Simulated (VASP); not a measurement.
# RbNaF2 (R-3m) in VASP: a series of runs

RbNaF2 is run at these levels: PBE, r2SCAN, LDA; tasks: single point.

Program: VASP 6.6.1. These are calculated values, not measurements. Logs are shortened: lines on timing, memory, paths and dates and some standing lists are left out, and cuts for length are marked.

**1. The cell of the first run**

It takes space group R-3m (No. 166, trigonal). The conventional cell has a = 3.574 Å, b = 3.574 Å, c = 18.205 Å, α = 90.00°, β = 90.00°, γ = 120.00°. Na (site symmetry -3m) has 6 F at 2.40 Å within 3.2 Å. Rb (site symmetry -3m) has 6 F at 2.74 Å and 6 Rb at 3.57 Å and 6 Na at 3.67 Å within 3.7 Å. Within 3.3 Å of F (site symmetry 3m) lie 3 Na at 2.40 Å and 3 Rb at 2.74 Å and 3 F at 3.22 Å.

**2. Single point, PBE**

INCAR reads:

```
SYSTEM = RbNaF2
PREC = Accurate
ENCUT = 600
EDIFF = 1E-6
ISMEAR = 0
SIGMA = 0.01
LREAL = .False.
LASPH = .True.
NELM = 120
ALGO = Normal
ISIF = 2
LWAVE = .False.
LCHARG = .True.
GGA = PE
LELF = .True.
LVHAR = .True.
NBANDS = 23
GGA_COMPAT = .False.
```

KPOINTS reads:

```
regular mesh
0
Gamma
  4 4 4
  0 0 0
```

POSCAR reads:

```
RbNaF2
1.0
    1.7868266311      1.0316248365      6.0682659587
   -1.7868266311      1.0316248365      6.0682659587
    0.0000000000     -2.0632496730      6.0682659587
Na Rb F
1 1 2
Direct
    1.0000000000      0.0000000000      0.0000000000
    0.5000000000      0.5000000000      0.5000000000
    0.2654701795      0.2654701795      0.2654701795
    0.7345298205      0.7345298205      0.7345298205
```

Potentials or basis: VASP PAW PBE potentials, release 64 (Na_pv, Rb_sv, F).

Started as:

```bash
> cat potpaw_PBE.64/Na_pv/POTCAR potpaw_PBE.64/Rb_sv/POTCAR potpaw_PBE.64/F/POTCAR > POTCAR
> mpirun -np 1 vasp_std > vasp.out
```

OUTCAR:

```text
SYSTEM = RbNaF2
   PREC = Accurate
   ENCUT = 600
   EDIFF = 1E-6
   ISMEAR = 0
   LREAL = .False.
   LASPH = .True.
   NELM = 120
   ISIF = 2
   GGA = PE

 ion  position               nearest neighbor table
   1  0.000  0.000  0.000-   2 3.67   2 3.67   2 3.67   2 3.67   2 3.67   2 3.67
   2  0.500  0.500  0.500-   3 2.74   3 2.74   4 2.74   4 2.74   3 2.74   4 2.74   1 3.67   1 3.67
                             1 3.67   1 3.67   1 3.67   1 3.67
   3  0.265  0.265  0.265-   2 2.74   2 2.74   2 2.74
   4  0.735  0.735  0.735-   2 2.74   2 2.74   2 2.74

  LATTYP: Found a trigonal (rhomboedric) cell.
 ALAT       =     6.4094345272
 COS(alpha) =     0.8445626449

  Lattice vectors:

 A1 = (   1.7868266311,   1.0316248365,   6.0682659587)
 A2 = (  -1.7868266311,   1.0316248365,   6.0682659587)
 A3 = (   0.0000000000,  -2.0632496730,   6.0682659587)

Analysis of symmetry for initial positions (statically):
=====================================================================
 Subroutine PRICEL returns:
 Original cell was already a primitive cell.

 Routine SETGRP: Setting up the symmetry group for a
 trigonal (rhombohedral) supercell.

 Subroutine GETGRP returns: Found 12 space group operations
 (whereof 12 operations were pure point group operations)
 out of a pool of 12 trial point group operations.

The static configuration has the point symmetry D_3d.

Analysis of symmetry for dynamics (positions and initial velocities):
=====================================================================
 Subroutine PRICEL returns:
 Original cell was already a primitive cell.

 Routine SETGRP: Setting up the symmetry group for a
 trigonal (rhombohedral) supercell.

 Subroutine GETGRP returns: Found 12 space group operations
 (whereof 12 operations were pure point group operations)
 out of a pool of 12 trial point group operations.

The dynamic configuration has the point symmetry D_3d.

 Subroutine INISYM returns: Found 12 space group operations
 (whereof 12 operations are pure point group operations),
 and found     1 'primitive' translations

----------------------------------------------------------------------------------------

                                     Primitive cell

  volume of cell :      67.1151

  direct lattice vectors                    reciprocal lattice vectors
     1.786826631  1.031624837  6.068265959     0.279825693  0.161557439  0.054930574
    -1.786826631  1.031624837  6.068265959    -0.279825693  0.161557439  0.054930574
     0.000000000 -2.063249673  6.068265959     0.000000000 -0.323114878  0.054930574

  length of vectors
     6.409434527  6.409434527  6.409434527     0.327750808  0.327750808  0.327750808

  position of ions in fractional coordinates (direct lattice)
     0.000000000  0.000000000  0.000000000
     0.500000000  0.500000000  0.500000000
     0.265470179  0.265470179  0.265470179
     0.734529821  0.734529821  0.734529821

  ion indices of the primitive-cell ions
   primitive index   ion index
                 1           1
                 2           2
                 3           3
                 4           4

----------------------------------------------------------------------------------------

 KPOINTS: regular mesh

Automatic generation of k-mesh.
 Grid dimensions read from file:
 generate k-points for:    4    4    4

 Generating k-lattice:

  Cartesian coordinates                     Fractional coordinates (reciprocal lattice)
     0.069956423  0.040389360  0.013732644     0.250000000 -0.000000000  0.000000000
    -0.069956423  0.040389360  0.013732644    -0.000000000  0.250000000  0.000000000
     0.000000000 -0.080778720  0.013732644     0.000000000  0.000000000  0.250000000

  Length of vectors
     0.081937702  0.081937702  0.081937702

  Shift w.r.t. Gamma in fractional coordinates (k-lattice)
     0.000000000  0.000000000  0.000000000

 Subroutine IBZKPT returns following result:
 ===========================================

 Found     13 irreducible k-points:

 Following reciprocal coordinates:
            Coordinates               Weight
  0.000000  0.000000  0.000000      1.000000
  0.250000  0.000000  0.000000      6.000000
  0.500000  0.000000  0.000000      3.000000
  0.250000  0.250000  0.000000      6.000000
  0.500000  0.250000 -0.000000     12.000000
 -0.250000  0.250000  0.000000      6.000000
  0.500000  0.500000  0.000000      3.000000
  0.250000  0.250000  0.250000      2.000000
  0.500000  0.250000  0.250000      6.000000
 -0.250000  0.250000  0.250000      6.000000
  0.500000  0.500000  0.250000      6.000000
 -0.250000  0.500000  0.250000      6.000000
  0.500000  0.500000  0.500000      1.000000
   k-points           NKPTS =     13   k-points in BZ     NKDIM =     13   number of bands    NBANDS=     23
   number of dos      NEDOS =    301   number of ions     NIONS =      4
   total plane-waves  NPLWV = 157464
   dimension x,y,z NGX =    54 NGY =   54 NGZ =   54
[... 105 lines left out ...]

 k-point     4 :       0.2500    0.2500    0.0000
  band No.  band energies     occupation
      1     -25.3749      2.00000
      2     -21.5423      2.00000
      3     -21.4746      2.00000
      4     -21.3087      2.00000
      5     -20.8334      2.00000
      6     -20.7048      2.00000
[... 15 lines left out ...]
     22      11.3561      0.00000
     23      13.1286      0.00000

 k-point     5 :       0.5000    0.2500   -0.0000
  band No.  band energies     occupation
      1     -25.2562      2.00000
      2     -21.5559      2.00000
      3     -21.4626      2.00000
      4     -21.3666      2.00000
      5     -20.7809      2.00000
      6     -20.7027      2.00000
[... 15 lines left out ...]
     22      12.1548      0.00000
     23      13.3770      0.00000

 k-point     6 :      -0.2500    0.2500    0.0000
  band No.  band energies     occupation
      1     -25.2564      2.00000
      2     -21.5543      2.00000
      3     -21.4624      2.00000
      4     -21.3666      2.00000
      5     -20.7824      2.00000
      6     -20.7025      2.00000
[... 15 lines left out ...]
     22      11.6509      0.00000
     23      13.5425      0.00000

 k-point     7 :       0.5000    0.5000    0.0000
  band No.  band energies     occupation
      1     -25.2554      2.00000
      2     -21.6352      2.00000
      3     -21.3914      2.00000
      4     -21.3148      2.00000
      5     -20.8855      2.00000
      6     -20.6431      2.00000
[... 15 lines left out ...]
     22      12.1913      0.00000
     23      13.5443      0.00000

 k-point     8 :       0.2500    0.2500    0.2500
  band No.  band energies     occupation
      1     -25.4885      2.00000
      2     -21.6033      2.00000
      3     -21.3026      2.00000
      4     -21.3026      2.00000
      5     -21.0014      2.00000
      6     -20.6529      2.00000
[... 15 lines left out ...]
     22      11.3802      0.00000
     23      12.2304      0.00000

 k-point     9 :       0.5000    0.2500    0.2500
  band No.  band energies     occupation
      1     -25.3747      2.00000
      2     -21.5528      2.00000
      3     -21.4670      2.00000
      4     -21.3087      2.00000
      5     -20.8089      2.00000
      6     -20.7271      2.00000
[... 15 lines left out ...]
     22      11.3570      0.00000
     23      12.9720      0.00000

 k-point    10 :      -0.2500    0.2500    0.2500
  band No.  band energies     occupation
      1     -25.2557      2.00000
      2     -21.6302      2.00000
      3     -21.3912      2.00000
      4     -21.3148      2.00000
      5     -20.9019      2.00000
      6     -20.6314      2.00000
[... 15 lines left out ...]
     22      12.3900      0.00000
     23      13.5223      0.00000

 k-point    11 :       0.5000    0.5000    0.2500
  band No.  band energies     occupation
      1     -25.3746      2.00000
      2     -21.5416      2.00000
      3     -21.4772      2.00000
      4     -21.3087      2.00000
      5     -20.8361      2.00000
      6     -20.7010      2.00000
[... 15 lines left out ...]
     22      11.3275      0.00000
     23      13.5493      0.00000

 k-point    12 :      -0.2500    0.5000    0.2500
  band No.  band energies     occupation
      1     -25.2560      2.00000
      2     -21.5575      2.00000
      3     -21.4627      2.00000
      4     -21.3665      2.00000
      5     -20.7793      2.00000
      6     -20.7029      2.00000
[... 15 lines left out ...]
     22      12.5684      0.00000
     23      12.6006      0.00000

 k-point    13 :       0.5000    0.5000    0.5000
  band No.  band energies     occupation
      1     -25.4884      2.00000
      2     -21.5851      2.00000
      3     -21.3026      2.00000
      4     -21.3026      2.00000
      5     -21.0528      2.00000
      6     -20.6197      2.00000
[... 15 lines left out ...]
     22      11.3416      0.00000
     23      12.1545      0.00000

------------------------ aborting loop because EDIFF is reached ----------------------------------------

  FORCE on cell =-STRESS in cart. coord.  units (eV):
  Direction    XX          YY          ZZ          XY          YZ          ZX
  --------------------------------------------------------------------------------------
  -------------------------------------------------------------------------------------
  Total        0.9825220      0.9825220      0.8365771      0.0000000      0.0000000      0.0000000
  in kB       23.4548575     23.4548575     19.9708466      0.0000000      0.0000000      0.0000000
  external PRESSURE =      22.2935205 kB  Pullay stress =       0.0000000 kB

 VOLUME and BASIS-vectors are now :
 -----------------------------------------------------------------------------
  energy-cutoff  :      600.00
  volume of cell :       67.12
      direct lattice vectors                 reciprocal lattice vectors
     1.786826631  1.031624837  6.068265959     0.279825693  0.161557439  0.054930574
    -1.786826631  1.031624837  6.068265959    -0.279825693  0.161557439  0.054930574
     0.000000000 -2.063249673  6.068265959     0.000000000 -0.323114878  0.054930574

 POSITION                                       TOTAL-FORCE (eV/Angst)
 -----------------------------------------------------------------------------------
      0.00000      0.00000      0.00000        -0.000000     -0.000000     -0.000000
      0.00000      0.00000      9.10240         0.000000      0.000000     -0.000000
      0.00000      0.00000      4.83283        -0.000000     -0.000000     -0.042068
      0.00000      0.00000     13.37197        -0.000000     -0.000000      0.042068
 -----------------------------------------------------------------------------------
    total drift:                               -0.000000      0.000000     -0.000000

  FREE ENERGIE OF THE ION-ELECTRON SYSTEM (eV)
  ---------------------------------------------------
  free  energy   TOTEN  =       -16.3269511651 eV

  energy  without entropy=      -16.3269511651  energy(sigma->0) =      -16.32695117
```

Run time: 73 s. Hardware: 1 thread of Intel Xeon (Emerald Rapids), shared host; peak memory 0.38 GiB.

Results:

```
Free energy            : -16.3270 eV
Pressure               : 2.2 GPa
Largest force          : 0.042 eV/Å
Band gap on the k mesh : 5.83 eV
```

Forces in eV/Å, atoms in the order of the input:
```
Na   0.000  0.000  0.000
Rb   0.000  0.000  0.000
F    0.000  0.000 -0.042
F    0.000  0.000  0.042
```

Stress tensor (GPa, compression positive):
```
2.35 0.00 0.00
0.00 2.35 0.00
0.00 0.00 2.00
```

Levels at points of the mesh, in eV from the valence-band top:
```csv
k point,band 12,band 13,band 14,band 15,band 16,band 17,band 18,band 19
"(0.00, 0.00, 0.00)",-0.43,-0.13,-0.13,0.00,5.83,8.24,10.46,10.72
"(0.50, 0.00, 0.00)",-0.58,-0.56,-0.17,-0.05,7.46,9.64,10.88,11.10
"(0.50, 0.50, 0.00)",-0.50,-0.40,-0.34,-0.17,7.37,10.09,11.01,11.08
"(0.50, 0.50, 0.50)",-0.29,-0.29,-0.26,-0.26,6.86,7.91,9.11,10.76
```

Caveat: the k points lie up to 0.51 Å⁻¹ apart.

**3. Single point, r2SCAN**

POSCAR is that of step 2.

INCAR.step1 reads:

```
SYSTEM = RbNaF2
PREC = Accurate ; ENCUT = 660
ISMEAR = 0 ; SIGMA = 0.01
LREAL = .FALSE. ; LASPH = .TRUE.
NELM = 120 ; NBANDS = 23
GGA = PE ; ALGO = Normal
EDIFF = 1E-5 ; LWAVE = .TRUE.
LCHARG = .FALSE. ; GGA_COMPAT = .FALSE.
```

INCAR.step2 reads:

```
SYSTEM = RbNaF2
PREC = Accurate ; ENCUT = 660
EDIFF = 1E-6 ; ISMEAR = 0
SIGMA = 0.01 ; LREAL = .FALSE.
LASPH = .TRUE. ; NELM = 120
ALGO = Normal ; ISIF = 2
LWAVE = .FALSE. ; LCHARG = .FALSE.
METAGGA = R2SCAN ; LMIXTAU = .TRUE.
NBANDS = 23 ; ISTART = 1
GGA_COMPAT = .FALSE.
```

KPOINTS reads:

```
regular mesh
0
G
  4 4 4
  0 0 0
```

Potentials or basis: VASP PAW PBE potentials, release 64 (Na_pv, Rb_sv, F).

Started as:

```bash
> cat potpaw_PBE.64/Na_pv/POTCAR potpaw_PBE.64/Rb_sv/POTCAR potpaw_PBE.64/F/POTCAR > POTCAR
> cp INCAR.step1 INCAR
> mpirun -np 1 vasp_std > vasp.out
> cp INCAR.step2 INCAR
> mpirun -np 1 vasp_std > vasp.out
```

It took 6 min on 1 thread of Intel Xeon 8481C, shared host; peak memory 0.44 GiB.

The run converged. Its results:

| Item | Value |
| --- | --- |
| Free energy | -35.0733 eV |
| Pressure | -0.3 GPa |
| Largest force | 0.029 eV/Å |
| Band gap on the k mesh | 6.60 eV |

Forces on the atoms (eV/Å):
```
Na   0.000  0.000  0.000
Rb   0.000  0.000  0.000
F    0.000  0.000  0.029
F    0.000  0.000 -0.029
```

Stress tensor (GPa, compression positive):
```
-0.29  0.00  0.00
 0.00 -0.29  0.00
 0.00  0.00 -0.18
```

Levels at points of the mesh, in eV from the valence-band top:
```csv
k point,band 13,band 14,band 15,band 16,band 17,band 18
"(0.00, 0.00, 0.00)",-0.13,-0.13,0.00,6.60,8.94,11.13
"(0.50, 0.00, 0.00)",-0.56,-0.18,-0.05,8.04,10.48,11.67
"(0.50, 0.50, 0.00)",-0.40,-0.34,-0.17,7.95,10.96,11.77
"(0.50, 0.50, 0.50)",-0.31,-0.26,-0.26,7.57,8.71,9.80
```

Caveat: the k points lie up to 0.51 Å⁻¹ apart; the PAW data sets were made with another functional, which shifts forces and pressure a little. A k mesh can miss the band edges.

**4. Single point, LDA**

Edit INCAR of step 2 so:

```diff
@@ -12,6 +12,4 @@
 LWAVE = .False.
-LCHARG = .True.
-GGA = PE
-LELF = .True.
-LVHAR = .True.
+LCHARG = .False.
+GGA = CA
 NBANDS = 23
```

KPOINTS reads:

```
regular mesh
0
Gamma
  4 4 4
  0 0 0
```

POSCAR is that of step 3.

Potentials or basis: VASP PAW LDA potentials, release 64 (Na_pv, Rb_sv, F).

Started as:

```bash
> cat potpaw_LDA.64/Na_pv/POTCAR potpaw_LDA.64/Rb_sv/POTCAR potpaw_LDA.64/F/POTCAR > POTCAR
> mpirun -np 1 vasp_std > vasp.out
```

Wall time 96 s (1 thread of Intel Xeon 8481C, shared host); peak memory 0.29 GiB.

It converged, with:

| Quantity | Value |
| --- | --- |
| Free energy | -17.8828 eV |
| Pressure | -3.2 GPa |
| Largest force | 0.129 eV/Å |
| Band gap on the k mesh | 5.48 eV |

Forces on the atoms (eV/Å):
```
Na   0.000  0.000  0.000
Rb   0.000  0.000  0.000
F    0.000  0.000 -0.129
F    0.000  0.000  0.129
```

Stress tensor (GPa, compression positive):
```
-2.95  0.00  0.00
 0.00 -2.95  0.00
 0.00  0.00 -3.58
```

Levels at points of the mesh, in eV from the valence-band top:
```tsv
k point	band 12	band 13	band 14	band 15	band 16	band 17	band 18	band 19
(0.00, 0.00, 0.00)	-0.45	-0.13	-0.13	0.00	5.48	8.00	10.07	10.62
(0.50, 0.00, 0.00)	-0.61	-0.58	-0.18	-0.05	7.21	9.38	10.52	10.90
(0.50, 0.50, 0.00)	-0.53	-0.42	-0.35	-0.18	7.12	9.89	10.64	10.80
(0.50, 0.50, 0.50)	-0.31	-0.31	-0.27	-0.27	6.55	7.59	8.83	10.67
```

Caveat: the k points lie up to 0.51 Å⁻¹ apart. A k mesh can miss the band edges.

**5. Single point, PBE**

INCAR reads:

```
  PREC = Accurate
  ENCUT = 600
  EDIFF = 1E-6
  ISMEAR = 0
  SIGMA = 0.01
  LREAL = False
  LASPH = True
  NELM = 120
  ALGO = Normal
  ISIF = 2
  LWAVE = False
  LCHARG = False
  GGA = PE
  NBANDS = 23
  GGA_COMPAT = False
```

KPOINTS reads:

```
Automatic mesh
0
Gamma
  4 4 4
```

POSCAR is that of step 4.

Potentials or basis: VASP PAW PBE potentials, release 64 (Na_pv, Rb_sv, F).

Started as:

```bash
> cat potpaw_PBE.64/Na_pv/POTCAR potpaw_PBE.64/Rb_sv/POTCAR potpaw_PBE.64/F/POTCAR > POTCAR
> mpirun -np 1 vasp_std > vasp.out
```

It took 1.7 min on 1 thread of Intel Xeon (Emerald Rapids), shared host; peak memory 0.38 GiB.

The run converged. Its results:

* Free energy: -16.3270 eV
* Pressure: 2.2 GPa
* Largest force: 0.042 eV/Å
* Band gap on the k mesh: 5.83 eV

Forces in eV/Å, atoms in the order of the input:
```
Na   0.000  0.000  0.000
Rb   0.000  0.000  0.000
F    0.000  0.000 -0.042
F    0.000  0.000  0.042
```

Stress tensor (GPa, compression positive):
```
2.35 0.00 0.00
0.00 2.35 0.00
0.00 0.00 2.00
```

Levels at points of the mesh, in eV from the valence-band top:
| k point | band 11 | band 12 | band 13 | band 14 | band 15 | band 16 | band 17 | band 18 | band 19 | band 20 |
| --- | --- | --- | --- | --- | --- | --- | --- | --- | --- | --- |
| (0.00, 0.00, 0.00) | -0.43 | -0.43 | -0.13 | -0.13 | 0.00 | 5.83 | 8.24 | 10.46 | 10.72 | 10.72 |
| (0.50, 0.00, 0.00) | -0.79 | -0.58 | -0.56 | -0.17 | -0.05 | 7.46 | 9.64 | 10.88 | 11.10 | 13.10 |
| (0.50, 0.50, 0.00) | -0.61 | -0.50 | -0.40 | -0.34 | -0.17 | 7.37 | 10.09 | 11.01 | 11.08 | 12.27 |
| (0.50, 0.50, 0.50) | -0.45 | -0.29 | -0.29 | -0.26 | -0.26 | 6.86 | 7.91 | 9.11 | 10.76 | 10.76 |

Caveat: the k points lie up to 0.51 Å⁻¹ apart. A k mesh can miss the band edges.

**6. Summary**

| level | potentials or basis | cutoff (eV) | gap on the mesh (eV) | pressure (GPa) | largest force (eV/Å) |
| --- | --- | --- | --- | --- | --- |
| PBE | VASP PAW PBE potentials, release 64 (Na_pv, Rb_sv, F) | 600 | 5.83 | 2.2 | 0.04 |
| r2SCAN | VASP PAW PBE potentials, release 64 (Na_pv, Rb_sv, F) | 660 | 6.60 | -0.3 | 0.03 |
| LDA | VASP PAW LDA potentials, release 64 (Na_pv, Rb_sv, F) | 600 | 5.48 | -3.2 | 0.13 |

Alike in all rows: task single point; no spin polarisation; cell as given; k mesh 4 × 4 × 4; smearing gaussian 0.01 eV.

Caveats: all runs use coarse meshes; the PAW data sets were made with another functional, which shifts forces and pressure a little (at least some runs).

Total energies depend on the potentials used, so only differences within one code and one set of settings carry meaning.
